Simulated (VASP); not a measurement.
# TaV3 (P6_3/mmc) in VASP: notebook

The runs below take TaV3 through single point, relaxation of cell and atoms, with PBE.

Program: VASP 6.6.1. These are calculated values, not measurements. Logs are shortened: lines on timing, memory, paths and dates and some standing lists are left out, and cuts for length are marked.

## 1. The cell of the first run

It takes space group P6_3/mmc (No. 194, hexagonal). The conventional cell has a = 5.415 Å, b = 5.415 Å, c = 4.771 Å, α = 90.00°, β = 90.00°, γ = 120.00°. Within 3.6 Å of Ta (site symmetry -6m2) lie 12 V at 2.71 to 2.90 Å. Within 3.4 Å of V (site symmetry mm2) lie 8 V at 2.57 to 2.84 Å and 4 Ta at 2.71 to 2.90 Å.

## 2. Single point, PBE

The input, INCAR:

```
ALGO = Fast ; EDIFF = 1E-6
ENCUT = 520 ; GGA = PE
ISIF = 2 ; ISMEAR = 0
LASPH = True ; LCHARG = True
LELF = True ; LREAL = False
LVHAR = True ; LWAVE = False
NBANDS = 60 ; NELM = 80
PREC = Accurate ; SIGMA = 0.1
```

The input, KPOINTS:

```
k-points
0
Gamma
  12 12 8
```

The input, POSCAR:

```
TaV3
1.0
    5.4150969915      0.0000000000      0.0000000000
   -2.7075484957      4.6896115586      0.0000000000
    0.0000000000      0.0000000000      4.7714982348
Ta V
2 6
Direct
    0.3333333333      0.6666666667      0.2500000000
    0.6666666667      0.3333333333      0.7500000000
    0.8416042075      0.6832084150      0.2500000000
    0.1583957925      0.8416042075      0.7500000000
    0.3167915850      0.1583957925      0.2500000000
    0.1583957925      0.3167915850      0.7500000000
    0.8416042075      0.1583957925      0.2500000000
    0.6832084150      0.8416042075      0.7500000000
```

Potentials or basis: VASP PAW PBE potentials, release 64 (Ta_pv, V_sv).

The run is started by

```
cat potpaw_PBE.64/Ta_pv/POTCAR potpaw_PBE.64/V_sv/POTCAR > POTCAR
mpirun -np 1 vasp_std > vasp.out
```

OUTCAR:

```text
EDIFF = 1E-6
   ENCUT = 520
   GGA = PE
   ISIF = 2
   ISMEAR = 0
   LASPH = True
   LREAL = False
   NELM = 80
   PREC = Accurate

 ion  position               nearest neighbor table
   1  0.333  0.667  0.250-   5 2.71   3 2.71   7 2.71   7 2.71   5 2.71   3 2.71   4 2.90   4 2.90
                             6 2.90   6 2.90   8 2.90   8 2.90
   2  0.667  0.333  0.750-   8 2.71   6 2.71   4 2.71   4 2.71   8 2.71   6 2.71   7 2.90   7 2.90
                             3 2.90   3 2.90   5 2.90   5 2.90
   3  0.842  0.683  0.250-   7 2.57   5 2.57   1 2.71   1 2.71   8 2.81   8 2.81   4 2.81   4 2.81
                             7 2.84   5 2.84   2 2.90   2 2.90
   4  0.158  0.842  0.750-   6 2.57   8 2.57   2 2.71   2 2.71   5 2.81   5 2.81   3 2.81   3 2.81
                             6 2.84   8 2.84   1 2.90   1 2.90
   5  0.317  0.158  0.250-   7 2.57   3 2.57   1 2.71   1 2.71   6 2.81   6 2.81   4 2.81   4 2.81
                             7 2.84   3 2.84   2 2.90   2 2.90
   6  0.158  0.317  0.750-   4 2.57   8 2.57   2 2.71   2 2.71   5 2.81   5 2.81   7 2.81   7 2.81
                             4 2.84   8 2.84   1 2.90   1 2.90
   7  0.842  0.158  0.250-   3 2.57   5 2.57   1 2.71   1 2.71   8 2.81   8 2.81   6 2.81   6 2.81
                             3 2.84   5 2.84   2 2.90   2 2.90
   8  0.683  0.842  0.750-   4 2.57   6 2.57   2 2.71   2 2.71   3 2.81   3 2.81   7 2.81   7 2.81
                             4 2.84   6 2.84   1 2.90   1 2.90

  LATTYP: Found a hexagonal cell.
 ALAT       =     5.4150969915
 C/A-ratio  =     0.8811473261

  Lattice vectors:

 A1 = (   5.4150969915,   0.0000000000,   0.0000000000)
 A2 = (  -2.7075484957,   4.6896115586,   0.0000000000)
 A3 = (   0.0000000000,   0.0000000000,   4.7714982348)

Analysis of symmetry for initial positions (statically):
=====================================================================
 Subroutine PRICEL returns:
 Original cell was already a primitive cell.

 Routine SETGRP: Setting up the symmetry group for a
 hexagonal supercell.

 Subroutine GETGRP returns: Found 24 space group operations
 (whereof 12 operations were pure point group operations)
 out of a pool of 24 trial point group operations.

The static configuration has the point symmetry D_3d.
 The point group associated with its full space group is D_6h.

Analysis of symmetry for dynamics (positions and initial velocities):
=====================================================================
 Subroutine PRICEL returns:
 Original cell was already a primitive cell.

 Routine SETGRP: Setting up the symmetry group for a
 hexagonal supercell.

 Subroutine GETGRP returns: Found 24 space group operations
 (whereof 12 operations were pure point group operations)
 out of a pool of 24 trial point group operations.

The dynamic configuration has the point symmetry D_3d.
 The point group associated with its full space group is D_6h.

 Subroutine INISYM returns: Found 24 space group operations
 (whereof 12 operations are pure point group operations),
 and found     1 'primitive' translations

----------------------------------------------------------------------------------------

                                     Primitive cell

  volume of cell :     121.1708

  direct lattice vectors                    reciprocal lattice vectors
     5.415096991  0.000000000  0.000000000     0.184668899  0.106618639  0.000000000
    -2.707548496  4.689611559  0.000000000     0.000000000  0.213237277  0.000000000
     0.000000000  0.000000000  4.771498235     0.000000000  0.000000000  0.209577778

  length of vectors
     5.415096991  5.415096991  4.771498235     0.213237277  0.213237277  0.209577778

  position of ions in fractional coordinates (direct lattice)
     0.333333333  0.666666667  0.250000000
     0.666666667  0.333333333  0.750000000
     0.841604207  0.683208415  0.250000000
     0.158395793  0.841604207  0.750000000
     0.316791585  0.158395793  0.250000000
     0.158395793  0.316791585  0.750000000
     0.841604207  0.158395793  0.250000000
     0.683208415  0.841604207  0.750000000

  ion indices of the primitive-cell ions
   primitive index   ion index
                 1           1
                 2           2
                 3           3
                 4           4
                 5           5
                 6           6
                 7           7
                 8           8

----------------------------------------------------------------------------------------

 KPOINTS: k-points

Automatic generation of k-mesh.
 Grid dimensions read from file:
 generate k-points for:   12   12    8

 Generating k-lattice:

  Cartesian coordinates                     Fractional coordinates (reciprocal lattice)
     0.015389075  0.008884887  0.000000000     0.083333333 -0.000000000  0.000000000
     0.000000000  0.017769773  0.000000000     0.000000000  0.083333333  0.000000000
     0.000000000  0.000000000  0.026197222     0.000000000  0.000000000  0.125000000

  Length of vectors
     0.017769773  0.017769773  0.026197222

  Shift w.r.t. Gamma in fractional coordinates (k-lattice)
     0.000000000  0.000000000  0.000000000

 Subroutine IBZKPT returns following result:
 ===========================================

 Found     95 irreducible k-points:

 Following reciprocal coordinates:
            Coordinates               Weight
  0.000000  0.000000  0.000000      1.000000
  0.083333  0.000000  0.000000      6.000000
  0.166667  0.000000  0.000000      6.000000
  0.250000  0.000000  0.000000      6.000000
  0.333333  0.000000  0.000000      6.000000
  0.416667  0.000000  0.000000      6.000000
[... 16 lines left out ...]
  0.250000  0.000000  0.125000     12.000000
  0.333333  0.000000  0.125000     12.000000
 [... further k-points ...]
   k-points           NKPTS =     95   k-points in BZ     NKDIM =     95   number of bands    NBANDS=     60
   number of dos      NEDOS =    301   number of ions     NIONS =      8
   total plane-waves  NPLWV =  57600
   dimension x,y,z NGX =    40 NGY =   40 NGZ =   36
   dimension x,y,z NGXF=    80 NGYF=   80 NGZF=   72
   ions per type =               2   6
   NGX,Y,Z   is equivalent  to a cutoff of  12.28, 12.28, 12.54 a.u.
   NGXF,Y,Z  is equivalent  to a cutoff of  24.56, 24.56, 25.09 a.u.
 SYSTEM =  unknown system
   PREC   = accura    normal or accurate (medium, high low for compatibility)
   ISTART =      0    job   : 0-new  1-cont  2-samecut
   ICHARG =      2    charge: 1-file 2-atom 10-const
   ISPIN  =      1    spin polarized calculation?
   LNONCOLLINEAR =      F non collinear calculations
   LSORBIT =      F    spin-orbit coupling
   LASPH  =      T    aspherical Exc in radial PAW
   ENCUT  =  520.0 eV  38.22 Ry    6.18 a.u.  10.07 10.07  8.87*2*pi/ulx,y,z
   NELM   =     80;   NELMIN=  2; NELMDL= -5     # of ELM steps
   EDIFF  = 0.1E-05   stopping-criterion for ELM
   LREAL  =      F    real-space projection
   EDIFFG = 0.1E-04   stopping-criterion for IOM
   NSW    =      0    number of steps for IOM
   IBRION =     -1    ionic relax: 0-MD 1-quasi-New 2-CG
   NFREE  =      0    steps in history (QN), initial steepest desc. (CG)
   ISIF   =      2    stress and relaxation
   ISYM   =      2    0-nonsym 1-usesym 2-fastsym
   POTIM  = 0.5000    time-step for ionic-motion
   TEBEG  =    0.0;   TEEND  =   0.0 temperature during run
   PSTRESS=    0.0 pullay stress
   NELECT =     100.0000    total number of electrons
   NUPDOWN=      -1.0000    fix difference up-down
   EMIN   =  10.00;   EMAX   =-10.00  energy-range for DOS
   EFERMI =   0.00;   METHOD = LEGACY
   ISMEAR =     0;   SIGMA  =   0.10  broadening in eV -4-tet -1-fermi 0-gaus
   EFERMI_NEDOS =   21; number of points for ismear=-14 and -15
   IALGO  =     68    algorithm
   IMIX   =      4    mixing-type and parameters
     AMIX     =   0.40;   BMIX     =  1.00
     AMIX_MAG =   1.60;   BMIX_MAG =  1.00
  volume/ion in A,a.u.               =      15.15       102.21
  Fermi-wavevector in a.u.,A,eV,Ry     =   1.535591  2.901846 32.083075  2.358040
  Thomas-Fermi vector in A             =   2.642358
   LORBIT       =      0    0 simple, 1 ext, 2 COOP (PROOUT), +10 PAW based schemes
   GGA     = PE    functional components
   LHFCALC =     F    Hartree Fock is set to
   AEXX    =    0.0000 exact exchange contribution
   IVDW    =     0    specifies the selected vdW correction
   LEPSILON=     F    determine dielectric tensor
   LRPA    =     F    only Hartree local field effects (RPA)
 non-spin polarized calculation
 RMM-DIIS sequential band-by-band and
 Gauss-broadening in eV      SIGMA  =   0.10
  energy-cutoff  :      520.00
  volume of cell :      121.17
 maximum number of plane-waves:      3290
   NGX = 21   NGY = 21   NGZ = 17

 number of electron     100.0000017 magnetization

 Free energy of the ion-electron system (eV)
  ---------------------------------------------------
  ext. energy  EPLUGINS =         0.00000000
  ---------------------------------------------------
  free energy    TOTEN  =       -75.33726366 eV

  energy without entropy =      -75.26379591  energy(sigma->0) =      -75.30052978

 E-fermi :   8.3763     XC(G=0): -12.6066

 val. band max:        8.3754256914   @ k =   0.3333   0.0000   0.5000
 cond. band min:       8.3769098058   @ k =   0.3333   0.3333   0.1250
 fundamental gap:      0.0014841144
 Fermi energy:         8.3762751478

 k-point     1 :       0.0000    0.0000    0.0000
  band No.  band energies     occupation
      1     -55.6507      2.00000
      2     -55.5827      2.00000
      3     -55.5418      2.00000
      4     -55.5418      2.00000
      5     -55.5089      2.00000
      6     -55.5089      2.00000
[... 52 lines left out ...]
     59       9.0768      0.00000
     60      10.1123      0.00000

 k-point     2 :       0.0833    0.0000    0.0000
  band No.  band energies     occupation
      1     -55.6497      2.00000
      2     -55.5818      2.00000
      3     -55.5428      2.00000
      4     -55.5418      2.00000
      5     -55.5098      2.00000
      6     -55.5089      2.00000
[... 1383 lines left out ...]
      4     -55.5408      2.00000
      5     -55.5228      2.00000
      6     -55.5100      2.00000
[... 52 lines left out ...]
     59       9.5578      0.00000
     60       9.6970      0.00000

 [... further k-points ...]

------------------------ aborting loop because EDIFF is reached ----------------------------------------

  FORCE on cell =-STRESS in cart. coord.  units (eV):
  Direction    XX          YY          ZZ          XY          YZ          ZX
  --------------------------------------------------------------------------------------
  -------------------------------------------------------------------------------------
  Total        0.1328910      0.1328910      0.0867213      0.0000000      0.0000000      0.0000000
  in kB        1.7571483      1.7571483      1.1466700      0.0000000      0.0000000      0.0000000
  external PRESSURE =       1.5536555 kB  Pullay stress =       0.0000000 kB

 VOLUME and BASIS-vectors are now :
 -----------------------------------------------------------------------------
  energy-cutoff  :      520.00
  volume of cell :      121.17
      direct lattice vectors                 reciprocal lattice vectors
     5.415096991  0.000000000  0.000000000     0.184668899  0.106618639  0.000000000
    -2.707548496  4.689611559  0.000000000     0.000000000  0.213237277  0.000000000
     0.000000000  0.000000000  4.771498235     0.000000000  0.000000000  0.209577778

 POSITION                                       TOTAL-FORCE (eV/Angst)
 -----------------------------------------------------------------------------------
     -0.00000      3.12641      1.19287         0.000000     -0.000000     -0.000000
      2.70755      1.56320      3.57862         0.000000     -0.000000     -0.000000
      2.70755      3.20398      1.19287        -0.000000     -0.014437     -0.000000
     -1.42096      3.94680      3.57862         0.012503     -0.007218     -0.000000
      1.28659      0.74281      1.19287         0.012503      0.007218     -0.000000
      0.00000      1.48563      3.57862         0.000000      0.014437      0.000000
      4.12850      0.74281      1.19287        -0.012503      0.007218     -0.000000
      1.42096      3.94680      3.57862        -0.012503     -0.007218      0.000000
 -----------------------------------------------------------------------------------
    total drift:                                0.000000     -0.000000      0.000000

  FREE ENERGIE OF THE ION-ELECTRON SYSTEM (eV)
  ---------------------------------------------------
  free  energy   TOTEN  =       -75.3372636590 eV

  energy  without entropy=      -75.2637959070  energy(sigma->0) =      -75.30052978
```

Wall time 16 min (1 thread of Intel Xeon (Emerald Rapids), shared host); peak memory 0.6 GiB.

What came out:

* Free energy: -75.3373 eV
* Pressure: 0.2 GPa
* Largest force: 0.014 eV/Å
* Band gap on the k mesh: zero (bands 50 and 51 overlap by 1.08 eV)

Forces on the atoms (eV/Å):
```
Ta   0.000  0.000  0.000
Ta   0.000  0.000  0.000
V    0.000 -0.014  0.000
V    0.013 -0.007  0.000
V    0.013  0.007  0.000
V    0.000  0.014  0.000
V   -0.013  0.007  0.000
V   -0.013 -0.007  0.000
```

Caveat: spin-orbit coupling is left out, which moves the levels of the heavy elements.

## 3. Single point, PBE

The input, INCAR:

```
PREC = Accurate
ENCUT = 520
EDIFF = 1E-7
ISMEAR = 0
SIGMA = 0.1
LREAL = False
LASPH = True
NELM = 100
ALGO = Fast
ISIF = 2
LWAVE = False
LCHARG = False
GGA = PE
NBANDS = 60
```

The input, KPOINTS:

```
Automatic mesh
0
Gamma
  6 6 4
```

The input, POSCAR:

```
TaV3
1.0
    5.4114448223      0.0000000000      0.0000000000
   -2.7057224111      4.6864486873      0.0000000000
    0.0000000000      0.0000000000      4.7775861014
Ta V
2 6
Direct
    0.3333333333      0.6666666667      0.2500000000
    0.6666666667      0.3333333333      0.7500000000
    0.8415669941      0.6831339882      0.2500000000
    0.1584330059      0.8415669941      0.7500000000
    0.3168660118      0.1584330059      0.2500000000
    0.1584330059      0.3168660118      0.7500000000
    0.8415669941      0.1584330059      0.2500000000
    0.6831339882      0.8415669941      0.7500000000
```

Potentials or basis: VASP PAW PBE potentials, release 64 (Ta_pv, V_sv).

The run is started by

```
cat potpaw_PBE.64/Ta_pv/POTCAR potpaw_PBE.64/V_sv/POTCAR > POTCAR
mpirun -np 1 vasp_std > vasp.out
```

Wall time 2.3 min (1 thread of AMD EPYC 9R45 (Zen 5), shared host); peak memory 0.26 GiB.

It converged, with:

```
Free energy            : -75.3523 eV
Pressure               : 0.2 GPa
Largest force          : 0.014 eV/Å
Band gap on the k mesh : zero (bands 50 and 51 overlap by 1.09 eV)
```

Forces in eV/Å, atoms in the order of the input:
```
Ta   0.000  0.000  0.000
Ta   0.000  0.000  0.000
V    0.000 -0.014  0.000
V    0.012 -0.007  0.000
V    0.012  0.007  0.000
V    0.000  0.014  0.000
V   -0.012  0.007  0.000
V   -0.012 -0.007  0.000
```

Levels at points of the mesh, in eV from the Fermi level:
| k point | band 47 | band 48 | band 49 | band 50 | band 51 | band 52 | band 53 | band 54 |
| --- | --- | --- | --- | --- | --- | --- | --- | --- |
| (0.00, 0.00, 0.00) | -0.18 | -0.01 | 0.02 | 0.20 | 0.20 | 0.36 | 0.40 | 0.40 |
| (0.50, 0.00, 0.00) | -0.65 | -0.35 | -0.15 | -0.15 | 0.07 | 0.20 | 0.20 | 0.51 |
| (0.00, 0.00, 0.50) | 0.29 | 0.29 | 0.29 | 0.29 | 1.40 | 1.40 | 1.49 | 1.49 |
| (0.50, 0.00, 0.50) | -0.50 | -0.50 | -0.49 | -0.49 | -0.33 | -0.33 | 0.07 | 0.07 |

Caveat: spin-orbit coupling is left out, which moves the levels of the heavy elements.

(Continued in part 2 of 2.)
